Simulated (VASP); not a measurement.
# P (Pm-3m) in VASP: further runs

The runs below take P through relaxation of cell and atoms, single point, with PBEsol+D3(BJ).

All numbers are computed with VASP 6.6.1; they aren't measurements. Logs are shortened: lines on timing, memory, paths and dates and some standing lists are left out, and cuts for length are marked.

## (1) The cell of the first run

The structure is cubic, space group Pm-3m (No. 221). Conventional cell: a = 2.331 Å, b = 2.331 Å, c = 2.331 Å, α = 90.00°, β = 90.00°, γ = 90.00°. Within 3.1 Å of P (site symmetry m-3m) lie 6 P at 2.33 Å.

This isn't the form of P at room conditions, which is orthorhombic.

## (2) Relaxation of cell and atoms, PBEsol+D3(BJ), target pressure 7.5 GPa, at which the enthalpy is minimised

INCAR

```
SYSTEM = P
PREC = Accurate
ENCUT = 500
EDIFF = 1E-7
ISMEAR = 0
SIGMA = 0.1
LREAL = .False.
LASPH = .True.
NELM = 120
ALGO = Normal
ISIF = 3
LWAVE = .False.
LCHARG = .False.
GGA = PS
IVDW = 12
IBRION = 2
NSW = 70
EDIFFG = -0.004
PSTRESS = 75.0
GGA_COMPAT = .False.
NELMIN = 4
```

KPOINTS

```
regular mesh
0
Gamma
  18 18 18
  0 0 0
```

POSCAR

```
P
1.0
    2.3311082274      0.0000000000      0.0000000000
    0.0000000000      2.3311082274      0.0000000000
    0.0000000000      0.0000000000      2.3311082274
P
1
Direct
    0.0000000000      0.0000000000      0.0000000000
```

Potentials or basis: VASP PAW PBE potentials, release 64 (P).

The run is started by

```console
$ cat potpaw_PBE.64/P/POTCAR > POTCAR
$ mpirun -np 1 vasp_std > vasp.out
```

OUTCAR:

```text
SYSTEM = P
   PREC = Accurate
   ENCUT = 500
   EDIFF = 1E-7
   ISMEAR = 0
   LREAL = .False.
   LASPH = .True.
   NELM = 120
   ISIF = 3
   GGA = PS
   IVDW = 12
   IBRION = 2
   NSW = 70
   EDIFFG = -0.004
   PSTRESS = 75.0
   NELMIN = 4
 IVDW          = 12

 ion  position               nearest neighbor table
   1  0.000  0.000  0.000-

  LATTYP: Found a simple cubic cell.
 ALAT       =     2.3311082274

  Lattice vectors:

 A1 = (   2.3311082274,   0.0000000000,   0.0000000000)
 A2 = (   0.0000000000,   2.3311082274,   0.0000000000)
 A3 = (   0.0000000000,   0.0000000000,   2.3311082274)

Analysis of symmetry for initial positions (statically):
=====================================================================
 Subroutine PRICEL returns:
 Original cell was already a primitive cell.

 Routine SETGRP: Setting up the symmetry group for a
 simple cubic supercell.

 Subroutine GETGRP returns: Found 48 space group operations
 (whereof 48 operations were pure point group operations)
 out of a pool of 48 trial point group operations.

The static configuration has the point symmetry O_h .

Analysis of symmetry for dynamics (positions and initial velocities):
=====================================================================
 Subroutine PRICEL returns:
 Original cell was already a primitive cell.

 Routine SETGRP: Setting up the symmetry group for a
 simple cubic supercell.

 Subroutine GETGRP returns: Found 48 space group operations
 (whereof 48 operations were pure point group operations)
 out of a pool of 48 trial point group operations.

The dynamic configuration has the point symmetry O_h .

 Subroutine INISYM returns: Found 48 space group operations
 (whereof 48 operations are pure point group operations),
 and found     1 'primitive' translations

----------------------------------------------------------------------------------------

                                     Primitive cell

  volume of cell :      12.6674

  direct lattice vectors                    reciprocal lattice vectors
     2.331108227  0.000000000  0.000000000     0.428980512  0.000000000  0.000000000
     0.000000000  2.331108227  0.000000000     0.000000000  0.428980512  0.000000000
     0.000000000  0.000000000  2.331108227     0.000000000  0.000000000  0.428980512

  length of vectors
[... 63 lines left out ...]
   number of dos      NEDOS =    301   number of ions     NIONS =      1
   total plane-waves  NPLWV =   5832
   dimension x,y,z NGX =    18 NGY =   18 NGZ =   18
   dimension x,y,z NGXF=    36 NGYF=   36 NGZF=   36
   ions per type =               1
   NGX,Y,Z   is equivalent  to a cutoff of  12.84, 12.84, 12.84 a.u.
   NGXF,Y,Z  is equivalent  to a cutoff of  25.67, 25.67, 25.67 a.u.
 SYSTEM =  P
   PREC   = accura    normal or accurate (medium, high low for compatibility)
   ISTART =      0    job   : 0-new  1-cont  2-samecut
   ICHARG =      2    charge: 1-file 2-atom 10-const
   ISPIN  =      1    spin polarized calculation?
   LNONCOLLINEAR =      F non collinear calculations
   LSORBIT =      F    spin-orbit coupling
   LASPH  =      T    aspherical Exc in radial PAW
   ENCUT  =  500.0 eV  36.75 Ry    6.06 a.u.   4.25  4.25  4.25*2*pi/ulx,y,z
   NELM   =    120;   NELMIN=  4; NELMDL= -5     # of ELM steps
   EDIFF  = 0.1E-06   stopping-criterion for ELM
   LREAL  =      F    real-space projection
   EDIFFG = -.4E-02   stopping-criterion for IOM
   NSW    =     70    number of steps for IOM
   IBRION =      2    ionic relax: 0-MD 1-quasi-New 2-CG
   NFREE  =      1    steps in history (QN), initial steepest desc. (CG)
   ISIF   =      3    stress and relaxation
   ISYM   =      2    0-nonsym 1-usesym 2-fastsym
   POTIM  = 0.5000    time-step for ionic-motion
   TEBEG  =    0.0;   TEEND  =   0.0 temperature during run
   PSTRESS=   75.0 pullay stress
   NELECT =       5.0000    total number of electrons
   NUPDOWN=      -1.0000    fix difference up-down
   EMIN   =  10.00;   EMAX   =-10.00  energy-range for DOS
   EFERMI =   0.00;   METHOD = LEGACY
   ISMEAR =     0;   SIGMA  =   0.10  broadening in eV -4-tet -1-fermi 0-gaus
   EFERMI_NEDOS =   21; number of points for ismear=-14 and -15
   IALGO  =     38    algorithm
   IMIX   =      4    mixing-type and parameters
     AMIX     =   0.40;   BMIX     =  1.00
     AMIX_MAG =   1.60;   BMIX_MAG =  1.00
  volume/ion in A,a.u.               =      12.67        85.48
  Fermi-wavevector in a.u.,A,eV,Ry     =   1.200888  2.269349 19.621387  1.442131
  Thomas-Fermi vector in A             =   2.336711
   LORBIT       =      0    0 simple, 1 ext, 2 COOP (PROOUT), +10 PAW based schemes
   GGA     = PS    functional components
   LHFCALC =     F    Hartree Fock is set to
   AEXX    =    0.0000 exact exchange contribution
   IVDW    =    12    specifies the selected vdW correction
   LEPSILON=     F    determine dielectric tensor
   LRPA    =     F    only Hartree local field effects (RPA)
 conjugate gradient relaxation of ions
 non-spin polarized calculation
 Gauss-broadening in eV      SIGMA  =   0.10
  energy-cutoff  :      500.00
  volume of cell :       12.67
 maximum number of plane-waves:       341
 NGX is ok and might be reduce to    18

--------------------------------------- Ionic step        1  -------------------------------------------

 number of electron       5.0000002 magnetization

 Free energy of the ion-electron system (eV)
  ---------------------------------------------------
  ext. energy  EPLUGINS =         0.00000000
  ---------------------------------------------------
  free energy    TOTEN  =        -5.68638625 eV

  energy without entropy =       -5.68491053  energy(sigma->0) =       -5.68564839

------------------------ aborting loop because EDIFF is reached ----------------------------------------

 Edisp (eV)   -0.44860

 E8    (eV) :    -0.2663
[... 73 lines left out ...]
--------------------------------------- Ionic step        3  -------------------------------------------

 number of electron       5.0000002 magnetization

 Free energy of the ion-electron system (eV)
  ---------------------------------------------------
  ext. energy  EPLUGINS =         0.00000000
  ---------------------------------------------------
  free energy    TOTEN  =        -5.72165763 eV

  energy without entropy =       -5.72016255  energy(sigma->0) =       -5.72091009

 E-fermi :  11.1695     XC(G=0): -11.8640

 val. band max:       11.1476080405   @ k =   0.4444   0.2778   0.1667
 cond. band min:      11.1722452757   @ k =   0.1667   0.1111   0.1111
 fundamental gap:      0.0246372352
 Fermi energy:        11.1694667706

 k-point     1 :       0.0000    0.0000    0.0000
  band No.  band energies     occupation
      1      -6.4518      2.00000
      2      16.8881      0.00000
      3      16.8881      0.00000
      4      16.8881      0.00000
      5      17.9274      0.00000
      6      17.9274      0.00000
[... 199 lines left out ...]
 k-point    24 :       0.3333    0.1111    0.0000
  band No.  band energies     occupation
      1      -3.4485      2.00000
      2       5.3322      2.00000
      3      15.3339      0.00000
      4      19.1882      0.00000
      5      22.2550      0.00000
      6      25.2158      0.00000

 [... further k-points ...]

------------------------ aborting loop because EDIFF is reached ----------------------------------------

 Edisp (eV)   -0.43582

 E8    (eV) :    -0.2587
[... 28 lines left out ...]
  energy  without entropy=       -6.1559787548  energy(sigma->0) =       -6.15672630

  enthalpy is  TOTEN    =        -5.5476243745 eV   P V=        0.6098494650

 reached required accuracy - stopping structural energy minimisation
```

OSZICAR:

```text
N       E                     dE             d eps       ncg     rms          rms(c)
DAV:   1     0.213974060765E+01    0.21397E+01   -0.22068E+03  2784   0.592E+02
[... 20 lines left out ...]
       N       E                     dE             d eps       ncg     rms          rms(c)
DAV:   1    -0.572655922236E+01    0.20644E-01   -0.18486E-01  2958   0.295E+00    0.569E-01
DAV:   2    -0.572319286857E+01    0.33664E-02   -0.25334E-03  2946   0.460E-01    0.305E-01
DAV:   3    -0.572165935673E+01    0.15335E-02   -0.30009E-03  3024   0.366E-01    0.872E-02
DAV:   4    -0.572165877995E+01    0.57678E-06   -0.84645E-06  3366   0.328E-02    0.718E-02
DAV:   5    -0.572165788309E+01    0.89686E-06   -0.14435E-06  3198   0.109E-02    0.117E-02
DAV:   6    -0.572165762765E+01    0.25544E-06   -0.21082E-08  2010   0.149E-03    0.404E-03
DAV:   7    -0.572165763490E+01   -0.72549E-08   -0.80922E-10  1572   0.303E-04
   3 F= -.55476244E+01 E0= -.55468768E+01  d E =-.561061E-02
```

Wall time 21 s (1 thread of Intel Xeon (Emerald Rapids), shared host); peak memory 0.13 GiB.

Results:

```yaml
Free_energy: -6.1575 eV
Relaxed_volume: 13.03 Å³/atom
Relaxed_cell: a = 2.353 Å, b = 2.353 Å, c = 2.353 Å, α = 90.00°, β = 90.00°, γ = 90.00°
Space_group_after_relaxing_to_0.1_Å: Pm-3m (No. 221)
Energy_change_on_relaxing_the_run_minimises_the_enthalpy: -22.5 meV/atom
Ionic_steps: 3
Pressure_after_relaxing: 7.5 GPa
Band_gap_on_the_k_mesh: zero (an odd number of electrons rules out a gap without spin polarisation)
Dispersion_energy_per_atom: -0.436 eV
```

The path:
```
step  energy change (eV)  largest force (eV/Å)  pressure (GPa)  volume (Å³)
   1              0.0000                0.0000           12.62        12.67
   2             -0.0348                0.0000            2.56        13.42
   3             -0.0225                0.0000            7.49        13.03
```

Final structure:
```xyz
1
Lattice="2.3530 0.0000 0.0000 0.0000 2.3530 0.0000 0.0000 0.0000 2.3530" Properties=species:S:1:pos:R:3 pbc="T T T"
P     0.0000    0.0000    0.0000
```

Caveat: the cell is relaxed towards a set pressure, so the run minimises the enthalpy, not the energy; the PAW data sets were made with another functional, which shifts forces and pressure a little; an odd number of electrons without spin polarisation forces a metal; a magnetic or distorted state may lie lower.

## (3) Single point, PBEsol+D3(BJ)

INCAR

```
SYSTEM = P
PREC = Accurate
ENCUT = 500
EDIFF = 1E-6
ISMEAR = 0
SIGMA = 0.1
LREAL = .FALSE.
LASPH = .TRUE.
NELM = 120
ALGO = Normal
ISIF = 2
LWAVE = .FALSE.
LCHARG = .FALSE.
GGA = PS
IVDW = 12
NBANDS = 8
GGA_COMPAT = .FALSE.
```

KPOINTS

```
Automatic mesh
0
G
  18 18 18
  0 0 0
```

POSCAR is that of step 2.

Potentials or basis: VASP PAW PBE potentials, release 64 (P).

The run is started by

```console
$ cat potpaw_PBE.64/P/POTCAR > POTCAR
$ mpirun -np 1 vasp_std > vasp.out
```

Wall time 13 s (1 thread of Intel Xeon (Emerald Rapids), shared host); peak memory 0.13 GiB.

It converged, with:

| Property | Result |
| --- | --- |
| Free energy | -6.1350 eV |
| Pressure | 12.6 GPa |
| Band gap on the k mesh | zero (an odd number of electrons rules out a gap without spin polarisation) |
| Dispersion energy per atom | -0.449 eV |

Levels at points of the mesh, in eV from the Fermi level:
```tsv
k point	band 1	band 2	band 3	band 4	band 5	band 6
(0.00, 0.00, 0.00)	-17.94	5.88	5.88	5.88	6.71	6.71
(0.50, 0.00, 0.00)	-12.84	-9.91	9.35	9.35	9.63	15.04
(0.50, 0.50, 0.00)	-7.21	-5.91	-5.91	0.05	12.62	17.96
(0.50, 0.50, 0.50)	-2.24	-2.24	-2.24	0.19	4.22	4.22
```

Caveat: the cell stands under pressure; the PAW data sets were made with another functional, which shifts forces and pressure a little; an odd number of electrons without spin polarisation forces a metal; a magnetic or distorted state may lie lower.

## (4) Single point, PBEsol+D3(BJ)

This run uses another cell than the first one, of 11.95 Å³/atom.

INCAR

```
PREC = Accurate
ENCUT = 500
EDIFF = 1E-6
ISMEAR = 0
SIGMA = 0.1
LREAL = False
LASPH = True
NELM = 120
ALGO = Normal
ISIF = 2
LWAVE = False
LCHARG = False
GGA = PS
IVDW = 12
NBANDS = 8
GGA_COMPAT = False
```

KPOINTS

```
regular mesh
0
Gamma
  18 18 18
```

POSCAR

```
P
1.0
    2.2861430532      0.0000000000      0.0000000000
    0.0000000000      2.2861430532      0.0000000000
    0.0000000000      0.0000000000      2.2861430532
P
1
Direct
    0.0000000000      0.0000000000      0.0000000000
```

The run is started by

```console
$ cat potpaw_PBE.64/P/POTCAR > POTCAR
$ mpirun -np 1 vasp_std > vasp.out
```

Wall time 13 s (1 thread of Intel Xeon 8481C, shared host); peak memory 0.13 GiB.

Results (log left out):

| Property | Result |
| --- | --- |
| Free energy | -6.0513 eV |
| Pressure | 25.2 GPa |
| Band gap on the k mesh | zero (an odd number of electrons rules out a gap without spin polarisation) |
| Dispersion energy per atom | -0.476 eV |

Levels at points of the mesh, in eV from the Fermi level:
```
           k point  band 1  band 2  band 3  band 4  band 5  band 6  band 7
(0.00, 0.00, 0.00)  -18.62    6.25    6.25    6.25    6.62    6.62   16.70
(0.50, 0.00, 0.00)  -13.18  -10.47    9.68   10.02   10.02   15.32   15.32
(0.50, 0.50, 0.00)   -7.14   -6.22   -6.22   -0.36   13.60   18.39   18.39
(0.50, 0.50, 0.50)   -2.29   -2.29   -2.29    1.03    4.00    4.00    4.00
```

Caveat: the cell stands under pressure; the PAW data sets were made with another functional, which shifts forces and pressure a little; an odd number of electrons without spin polarisation forces a metal; a magnetic or distorted state may lie lower.

## (5) The runs side by side

```csv
task,cell,gap on the mesh (eV),pressure (GPa)
relaxation of cell and atoms,"relaxed to 7.5 GPa from a = 2.331 Å, 1 atom",none,7.5
single point,"a = 2.331 Å, 1 atom",none,12.6
single point,"a = 2.286 Å, 1 atom",none,25.2
```

Alike in all rows: level PBEsol+D3(BJ); potentials or basis VASP PAW PBE potentials, release 64 (P); no spin polarisation; k mesh 18 × 18 × 18; cutoff (eV) 500; smearing gaussian 0.1 eV.

Caveats: the PAW data sets were made with another functional, which shifts forces and pressure a little; an odd number of electrons without spin polarisation forces a metal; a magnetic or distorted state may lie lower; the cell stands under pressure (at least some runs); the cell is relaxed towards a set pressure, so the run minimises the enthalpy, not the energy (at least some runs).

Absolute energies hang on the potentials; compare differences alone.

The gap in the log of VASP goes by the Fermi energy; the results here count the filled bands.